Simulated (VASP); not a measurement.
# Mn (P6_3/mmc) in VASP: a series of runs

Runs on Mn. Level: r2SCAN. Tasks: single point.

Program: VASP 6.6.1. These are calculated values, not measurements. Logs are shortened: lines on timing, memory, paths and dates and some standing lists are left out, and cuts for length are marked.

## 1. The cell of the first run

It takes space group P6_3/mmc (No. 194, hexagonal). Conventional cell: a = 2.392 Å, b = 2.392 Å, c = 7.740 Å, α = 90.00°, β = 90.00°, γ = 120.00°. Within 3.1 Å of Mn (site symmetry -3m) lie 12 Mn at 2.38 to 2.39 Å. Within 3.1 Å of Mn (site symmetry -6m2) lie 12 Mn at 2.38 to 2.39 Å.

This isn't the form of Mn at room conditions, which is a 58-atom cubic cell.

## 2. Single point, r2SCAN (9.59 Å³/atom)

Input file POSCAR:

```
Mn
1.0
    2.3922114052      0.0000000000      0.0000000000
   -1.1961057026      2.0717158482      0.0000000000
    0.0000000000      0.0000000000      7.7398498753
Mn
4
Direct
    1.0000000000      1.0000000000      0.0000000000
    1.0000000000      0.0000000000      0.5000000000
    0.3333333333      0.6666666667      0.2500000000
    0.6666666667      0.3333333333      0.7500000000
```

Input file INCAR.step1:

```
PREC = Accurate
ENCUT = 520
ISMEAR = -1
SIGMA = 0.1
LREAL = False
LASPH = True
NELM = 60
NBANDS = 34
GGA = PE
ALGO = Normal
EDIFF = 1E-4
LWAVE = True
LCHARG = False
```

Input file INCAR.step2:

```
PREC = Accurate
ENCUT = 520
EDIFF = 1E-6
ISMEAR = -1
SIGMA = 0.1
LREAL = False
LASPH = True
NELM = 60
ALGO = Normal
ISIF = 2
LWAVE = False
LCHARG = False
METAGGA = R2SCAN
LMIXTAU = True
NBANDS = 34
ISTART = 1
```

Input file KPOINTS:

```
regular mesh
0
Gamma
  16 16 5
```

Potentials or basis: VASP PAW PBE potentials, release 64 (Mn_pv).

Launch:

```bash
cat potpaw_PBE.64/Mn_pv/POTCAR > POTCAR
cp INCAR.step1 INCAR
mpirun -np 1 vasp_std > vasp.out
cp INCAR.step2 INCAR
mpirun -np 1 vasp_std > vasp.out
```

OUTCAR:

```text
PREC = Accurate
   ENCUT = 520
   EDIFF = 1E-6
   ISMEAR = -1
   LREAL = False
   LASPH = True
   NELM = 60
   ISIF = 2
   METAGGA = R2SCAN
   ISTART = 1

 ion  position               nearest neighbor table
   1  0.000  0.000  0.000-   3 2.38   4 2.38   4 2.38   3 2.38   4 2.38   3 2.38
   2  0.000  0.000  0.500-   3 2.38   4 2.38   4 2.38   3 2.38   4 2.38   3 2.38
   3  0.333  0.667  0.250-   1 2.38   2 2.38   1 2.38   2 2.38   1 2.38   2 2.38
   4  0.667  0.333  0.750-   1 2.38   2 2.38   1 2.38   2 2.38   1 2.38   2 2.38

  LATTYP: Found a hexagonal cell.
 ALAT       =     2.3922114052
 C/A-ratio  =     3.2354372437

  Lattice vectors:

 A1 = (   2.3922114052,   0.0000000000,   0.0000000000)
 A2 = (  -1.1961057026,   2.0717158482,   0.0000000000)
 A3 = (   0.0000000000,   0.0000000000,   7.7398498753)

Analysis of symmetry for initial positions (statically):
=====================================================================
 Subroutine PRICEL returns:
 Original cell was already a primitive cell.

 Routine SETGRP: Setting up the symmetry group for a
 hexagonal supercell.

 Subroutine GETGRP returns: Found 24 space group operations
 (whereof 12 operations were pure point group operations)
 out of a pool of 24 trial point group operations.

The static configuration has the point symmetry D_3d.
 The point group associated with its full space group is D_6h.

Analysis of symmetry for dynamics (positions and initial velocities):
=====================================================================
 Subroutine PRICEL returns:
 Original cell was already a primitive cell.

 Routine SETGRP: Setting up the symmetry group for a
 hexagonal supercell.

 Subroutine GETGRP returns: Found 24 space group operations
 (whereof 12 operations were pure point group operations)
 out of a pool of 24 trial point group operations.

The dynamic configuration has the point symmetry D_3d.
 The point group associated with its full space group is D_6h.

 Subroutine INISYM returns: Found 24 space group operations
 (whereof 12 operations are pure point group operations),
 and found     1 'primitive' translations

----------------------------------------------------------------------------------------

                                     Primitive cell

  volume of cell :      38.3586

  direct lattice vectors                    reciprocal lattice vectors
     2.392211405  0.000000000  0.000000000     0.418023256  0.241345839  0.000000000
    -1.196105703  2.071715848  0.000000000     0.000000000  0.482691678  0.000000000
     0.000000000  0.000000000  7.739849875     0.000000000  0.000000000  0.129201472

  length of vectors
     2.392211405  2.392211405  7.739849875     0.482691678  0.482691678  0.129201472

  position of ions in fractional coordinates (direct lattice)
     0.000000000  0.000000000  0.000000000
     0.000000000  0.000000000  0.500000000
     0.333333333  0.666666667  0.250000000
     0.666666667  0.333333333  0.750000000

  ion indices of the primitive-cell ions
   primitive index   ion index
                 1           1
                 2           2
                 3           3
                 4           4

----------------------------------------------------------------------------------------

 KPOINTS: regular mesh

Automatic generation of k-mesh.
 Grid dimensions read from file:
 generate k-points for:   16   16    5

 Generating k-lattice:

  Cartesian coordinates                     Fractional coordinates (reciprocal lattice)
     0.026126453  0.015084115  0.000000000     0.062500000  0.000000000  0.000000000
     0.000000000  0.030168230  0.000000000     0.000000000  0.062500000  0.000000000
     0.000000000  0.000000000  0.025840294     0.000000000  0.000000000  0.200000000

  Length of vectors
     0.030168230  0.030168230  0.025840294

  Shift w.r.t. Gamma in fractional coordinates (k-lattice)
     0.000000000  0.000000000  0.000000000

 Subroutine IBZKPT returns following result:
 ===========================================

 Found     90 irreducible k-points:

 Following reciprocal coordinates:
            Coordinates               Weight
  0.000000  0.000000  0.000000      1.000000
  0.062500 -0.000000  0.000000      6.000000
  0.125000 -0.000000  0.000000      6.000000
  0.187500 -0.000000  0.000000      6.000000
  0.250000 -0.000000  0.000000      6.000000
  0.312500 -0.000000  0.000000      6.000000
[... 16 lines left out ...]
  0.187500  0.187500  0.000000      6.000000
  0.250000  0.187500  0.000000     12.000000
 [... further k-points ...]
   k-points           NKPTS =     90   k-points in BZ     NKDIM =     90   number of bands    NBANDS=     34
   number of dos      NEDOS =    301   number of ions     NIONS =      4
   total plane-waves  NPLWV =  19440
   dimension x,y,z NGX =    18 NGY =   18 NGZ =   60
   dimension x,y,z NGXF=    36 NGYF=   36 NGZF=  120
   ions per type =               4
   NGX,Y,Z   is equivalent  to a cutoff of  12.51, 12.51, 12.89 a.u.
   NGXF,Y,Z  is equivalent  to a cutoff of  25.02, 25.02, 25.78 a.u.
 SYSTEM =  unknown system
   PREC   = accura    normal or accurate (medium, high low for compatibility)
   ISTART =      1    job   : 0-new  1-cont  2-samecut
   ICHARG =      0    charge: 1-file 2-atom 10-const
   ISPIN  =      1    spin polarized calculation?
   LNONCOLLINEAR =      F non collinear calculations
   LSORBIT =      F    spin-orbit coupling
   LASPH  =      T    aspherical Exc in radial PAW
   ENCUT  =  520.0 eV  38.22 Ry    6.18 a.u.   4.45  4.45 14.39*2*pi/ulx,y,z
   NELM   =     60;   NELMIN=  2; NELMDL=  0     # of ELM steps
   EDIFF  = 0.1E-05   stopping-criterion for ELM
   LREAL  =      F    real-space projection
[... 7 lines left out ...]
   TEBEG  =    0.0;   TEEND  =   0.0 temperature during run
   PSTRESS=    0.0 pullay stress
   NELECT =      52.0000    total number of electrons
   NUPDOWN=      -1.0000    fix difference up-down
   EMIN   =  10.00;   EMAX   =-10.00  energy-range for DOS
   EFERMI =   0.00;   METHOD = LEGACY
   ISMEAR =    -1;   SIGMA  =   0.10  broadening in eV -4-tet -1-fermi 0-gaus
   EFERMI_NEDOS =   21; number of points for ismear=-14 and -15
   IALGO  =     38    algorithm
   IMIX   =      4    mixing-type and parameters
     AMIX     =   0.40;   BMIX     =  1.00
     AMIX_MAG =   1.60;   BMIX_MAG =  1.00
  volume/ion in A,a.u.               =       9.59        64.71
  Fermi-wavevector in a.u.,A,eV,Ry     =   1.811848  3.423897 44.665131  3.282795
  Thomas-Fermi vector in A             =   2.870218
   LORBIT       =      0    0 simple, 1 ext, 2 COOP (PROOUT), +10 PAW based schemes
   METAGGA = R2SCAN    functional components
   LHFCALC =     F    Hartree Fock is set to
   AEXX    =    0.0000 exact exchange contribution
   IVDW    =     0    specifies the selected vdW correction
   LEPSILON=     F    determine dielectric tensor
   LRPA    =     F    only Hartree local field effects (RPA)
 non-spin polarized calculation
  energy-cutoff  :      520.00
  volume of cell :       38.36
 maximum number of plane-waves:      1067
 NGX is ok and might be reduce to    18
   NGX =  9   NGY =  9   NGZ = 29

 number of electron      51.9999955 magnetization

 Free energy of the ion-electron system (eV)
  ---------------------------------------------------
  ext. energy  EPLUGINS =         0.00000000
  ---------------------------------------------------
  free energy    TOTEN  =       -56.87044322 eV

  energy without entropy =      -56.73010216  energy(sigma->0) =      -56.80027269

 E-fermi :  12.0480     XC(G=0): -16.2100

 val. band max:       12.0478975254   @ k =   0.2500  -0.0000   0.2000
 cond. band min:      12.0548814375   @ k =   0.3125  -0.0000   0.0000
 fundamental gap:      0.0069839121
 Fermi energy:        12.0480356958

 k-point     1 :       0.0000    0.0000    0.0000
  band No.  band energies     occupation
      1     -38.3753      2.00000
      2     -37.8426      2.00000
      3     -37.7647      2.00000
      4     -37.3647      2.00000
      5     -37.3646      2.00000
      6     -37.2914      2.00000
[... 26 lines left out ...]
     33      13.4588      0.00000
     34      13.4588      0.00000

 k-point     2 :       0.0625   -0.0000    0.0000
  band No.  band energies     occupation
      1     -38.3605      2.00000
      2     -37.8460      2.00000
      3     -37.7696      2.00000
      4     -37.3970      2.00000
      5     -37.3750      2.00000
      6     -37.3158      2.00000
[... 26 lines left out ...]
     33      13.4455      0.00000
     34      13.5133      0.00000

 k-point     3 :       0.1250   -0.0000    0.0000
  band No.  band energies     occupation
      1     -38.3174      2.00000
      2     -37.8607      2.00000
      3     -37.7905      2.00000
      4     -37.4865      2.00000
      5     -37.4040      2.00000
      6     -37.3802      2.00000
[... 26 lines left out ...]
     33      13.4610      0.00000
     34      13.6856      0.00000

 k-point     4 :       0.1875   -0.0000    0.0000
  band No.  band energies     occupation
      1     -38.2505      2.00000
      2     -37.8995      2.00000
      3     -37.8463      2.00000
      4     -37.6147      2.00000
      5     -37.5085      2.00000
      6     -37.4586      2.00000
[... 26 lines left out ...]
     33      13.8744      0.00000
     34      13.9650      0.00000

 k-point     5 :       0.2500   -0.0000    0.0000
  band No.  band energies     occupation
      1     -38.1703      2.00000
      2     -37.9705      2.00000
      3     -37.9512      2.00000
      4     -37.7592      2.00000
      5     -37.6756      2.00000
      6     -37.5205      2.00000
[... 621 lines left out ...]
 k-point    22 :       0.4375    0.1250    0.0000
  band No.  band energies     occupation
      1     -38.2827      2.00000
      2     -38.2727      2.00000
      3     -38.0929      2.00000
      4     -38.0672      2.00000
      5     -37.7584      2.00000
      6     -37.7141      2.00000
[... 26 lines left out ...]
     33      16.1395      0.00000
     34      17.1499      0.00000

 k-point    23 :       0.1875    0.1875    0.0000
  band No.  band energies     occupation
      1     -38.0694      2.00000
      2     -38.0504      2.00000
      3     -38.0500      2.00000
      4     -37.8781      2.00000
      5     -37.8505      2.00000
      6     -37.6291      2.00000
[... 26 lines left out ...]
     33      14.4041      0.00000
     34      15.0447      0.00000

 k-point    24 :       0.2500    0.1875    0.0000
  band No.  band energies     occupation
      1     -38.1364      2.00000
      2     -38.1260      2.00000
      3     -37.9724      2.00000
      4     -37.9647      2.00000
      5     -37.9305      2.00000
      6     -37.6943      2.00000
[... 26 lines left out ...]
     33      15.2249      0.00000
     34      16.0299      0.00000

 [... further k-points ...]

------------------------ aborting loop because EDIFF is reached ----------------------------------------

  FORCE on cell =-STRESS in cart. coord.  units (eV):
  Direction    XX          YY          ZZ          XY          YZ          ZX
  --------------------------------------------------------------------------------------
  -------------------------------------------------------------------------------------
  Total        7.4862112      7.4862112      7.3799638      0.0000000     -0.0000000      0.0000000
  in kB      312.6873953    312.6873953    308.2496072      0.0000000     -0.0000000      0.0000000
  external PRESSURE =     311.2081326 kB  Pullay stress =       0.0000000 kB

 VOLUME and BASIS-vectors are now :
 -----------------------------------------------------------------------------
  energy-cutoff  :      520.00
  volume of cell :       38.36
      direct lattice vectors                 reciprocal lattice vectors
     2.392211405  0.000000000  0.000000000     0.418023256  0.241345839  0.000000000
    -1.196105703  2.071715848  0.000000000     0.000000000  0.482691678  0.000000000
     0.000000000  0.000000000  7.739849875     0.000000000  0.000000000  0.129201472

 POSITION                                       TOTAL-FORCE (eV/Angst)
 -----------------------------------------------------------------------------------
      0.00000      0.00000      0.00000         0.000000     -0.000000      0.000000
      0.00000      0.00000      3.86992         0.000000     -0.000000      0.000000
     -0.00000      1.38114      1.93496        -0.000000      0.000000      0.000000
      1.19611      0.69057      5.80489         0.000000     -0.000000     -0.000000
 -----------------------------------------------------------------------------------
    total drift:                                0.000000     -0.000000      0.000000

  FREE ENERGIE OF THE ION-ELECTRON SYSTEM (eV)
  ---------------------------------------------------
  free  energy   TOTEN  =       -56.8704432205 eV

  energy  without entropy=      -56.7301021552  energy(sigma->0) =      -56.80027269
```

Run time: 3.9 min. Hardware: 1 thread of Intel Xeon 6975P-C (Granite Rapids), shared host; peak memory 0.21 GiB.

What came out:

```
Free energy            : -56.8704 eV
Pressure               : 31.1 GPa
Band gap on the k mesh : zero (bands 26 and 27 overlap by 2.56 eV)
```

Stress tensor (GPa, compression positive):
```
31.27  0.00  0.00
 0.00 31.27  0.00
 0.00  0.00 30.82
```

Caveat: the cell stands under pressure; the PAW data sets were made with another functional, which shifts forces and pressure a little; the run has no spin polarisation.

## 3. Single point, r2SCAN (10.01 Å³/atom)

This run uses another cell than the first one, of 10.01 Å³/atom.

Input file POSCAR:

```
Mn
1.0
    2.4263904717      0.0000000000      0.0000000000
   -1.2131952358      2.1013157880      0.0000000000
    0.0000000000      0.0000000000      7.8504340997
Mn
4
Direct
    1.0000000000      1.0000000000      0.0000000000
    1.0000000000      0.0000000000      0.5000000000
    0.3333333333      0.6666666667      0.2500000000
    0.6666666667      0.3333333333      0.7500000000
```

Input file INCAR.step1:

```
PREC = Accurate
ENCUT = 520
ISMEAR = -1
SIGMA = 0.1
LREAL = F
LASPH = T
NELM = 100
NBANDS = 34
GGA = PE
ALGO = Normal
EDIFF = 1E-4
LWAVE = T
LCHARG = F
```

Input file INCAR.step2:

```
PREC = Accurate
ENCUT = 520
EDIFF = 1E-6
ISMEAR = -1
SIGMA = 0.1
LREAL = F
LASPH = T
NELM = 100
ALGO = Normal
ISIF = 2
LWAVE = F
LCHARG = F
METAGGA = R2SCAN
LMIXTAU = T
NBANDS = 34
ISTART = 1
```

KPOINTS is that of step 2.

Potentials or basis: VASP PAW PBE potentials, release 64 (Mn_pv).

Launch:

```bash
cat potpaw_PBE.64/Mn_pv/POTCAR > POTCAR
cp INCAR.step1 INCAR
mpirun -np 1 vasp_std > vasp.out
cp INCAR.step2 INCAR
mpirun -np 1 vasp_std > vasp.out
```

OUTCAR:

```text
PREC = Accurate
   ENCUT = 520
   EDIFF = 1E-6
   ISMEAR = -1
   LREAL = F
   LASPH = T
   NELM = 100
   ISIF = 2
   METAGGA = R2SCAN
   ISTART = 1

 ion  position               nearest neighbor table
   1  0.000  0.000  0.000-   3 2.41   4 2.41   3 2.41   4 2.41   4 2.41   3 2.41
   2  0.000  0.000  0.500-   3 2.41   4 2.41   3 2.41   4 2.41   4 2.41   3 2.41
   3  0.333  0.667  0.250-   1 2.41   2 2.41   1 2.41   2 2.41   1 2.41   2 2.41
   4  0.667  0.333  0.750-   1 2.41   2 2.41   1 2.41   2 2.41   1 2.41   2 2.41

  LATTYP: Found a hexagonal cell.
 ALAT       =     2.4263904717
 C/A-ratio  =     3.2354372436

  Lattice vectors:

 A1 = (   2.4263904717,   0.0000000000,   0.0000000000)
 A2 = (  -1.2131952358,   2.1013157880,   0.0000000000)
 A3 = (   0.0000000000,   0.0000000000,   7.8504340997)

Analysis of symmetry for initial positions (statically):
=====================================================================
 Subroutine PRICEL returns:
 Original cell was already a primitive cell.

 Routine SETGRP: Setting up the symmetry group for a
 hexagonal supercell.
[... 169 lines left out ...]

  energy without entropy =      -56.95444604  energy(sigma->0) =      -57.02908639

 E-fermi :  11.3898     XC(G=0): -15.9050

 val. band max:       11.3642114893   @ k =   0.3750   0.0625   0.2000
 cond. band min:      11.3959941103   @ k =   0.1250   0.0625   0.2000
 fundamental gap:      0.0317826210
 Fermi energy:        11.3898066424

 k-point     1 :       0.0000    0.0000    0.0000
  band No.  band energies     occupation
      1     -38.9318      2.00000
      2     -38.4676      2.00000
      3     -38.3948      2.00000
      4     -38.0506      2.00000
      5     -38.0505      2.00000
      6     -37.9865      2.00000
[... 877 lines left out ...]
     33      14.3720      0.00000
     34      15.1393      0.00000

 [... further k-points ...]

------------------------ aborting loop because EDIFF is reached ----------------------------------------

  FORCE on cell =-STRESS in cart. coord.  units (eV):
  Direction    XX          YY          ZZ          XY          YZ          ZX
  --------------------------------------------------------------------------------------
  -------------------------------------------------------------------------------------
  Total        3.5115530      3.5115530      3.4998459      0.0000000     -0.0000000      0.0000000
  in kB      140.5607697    140.5607697    140.0921541      0.0000000     -0.0000000      0.0000000
  external PRESSURE =     140.4045645 kB  Pullay stress =       0.0000000 kB

 VOLUME and BASIS-vectors are now :
 -----------------------------------------------------------------------------
  energy-cutoff  :      520.00
  volume of cell :       40.03
      direct lattice vectors                 reciprocal lattice vectors
     2.426390472  0.000000000  0.000000000     0.412134820  0.237946149  0.000000000
    -1.213195236  2.101315788  0.000000000     0.000000000  0.475892298  0.000000000
     0.000000000  0.000000000  7.850434100     0.000000000  0.000000000  0.127381491

 POSITION                                       TOTAL-FORCE (eV/Angst)
 -----------------------------------------------------------------------------------
      0.00000      0.00000      0.00000        -0.000000      0.000000      0.000000
      0.00000      0.00000      3.92522        -0.000000      0.000000      0.000000
     -0.00000      1.40088      1.96261         0.000000     -0.000000     -0.000000
      1.21320      0.70044      5.88783        -0.000000      0.000000     -0.000000
 -----------------------------------------------------------------------------------
    total drift:                                0.000000     -0.000000      0.000000

  FREE ENERGIE OF THE ION-ELECTRON SYSTEM (eV)
  ---------------------------------------------------
  free  energy   TOTEN  =       -57.1037267428 eV

  energy  without entropy=      -56.9544460439  energy(sigma->0) =      -57.02908639
```

OUTCAR.step1:

```text
PREC = Accurate
   ENCUT = 520
   ISMEAR = -1
   LREAL = F
   LASPH = T
[... 1117 lines left out ...]
      0.00000      0.00000      0.00000         0.000000      0.000000      0.000000
      0.00000      0.00000      3.92522         0.000000      0.000000      0.000000
     -0.00000      1.40088      1.96261         0.000000     -0.000000     -0.000000
      1.21320      0.70044      5.88783        -0.000000      0.000000     -0.000000
 -----------------------------------------------------------------------------------
    total drift:                                0.000000     -0.000000      0.000000

  FREE ENERGIE OF THE ION-ELECTRON SYSTEM (eV)
  ---------------------------------------------------
  free  energy   TOTEN  =       -35.6775967112 eV

  energy  without entropy=      -35.5190733139  energy(sigma->0) =      -35.59833501
```

Run time: 4.4 min. Hardware: 1 thread of Intel Xeon 6975P-C (Granite Rapids), shared host; peak memory 0.21 GiB.

Results:

| Quantity | Value |
| --- | --- |
| Free energy | -57.1037 eV |
| Pressure | 14.0 GPa |
| Band gap on the k mesh | zero (bands 26 and 27 overlap by 2.38 eV) |

Caveat: the cell stands under pressure; the PAW data sets were made with another functional, which shifts forces and pressure a little; the run has no spin polarisation. Spin polarisation is off, so any magnetic state and its effect on volume and gap are missing.

(Continued in part 2 of 2.)
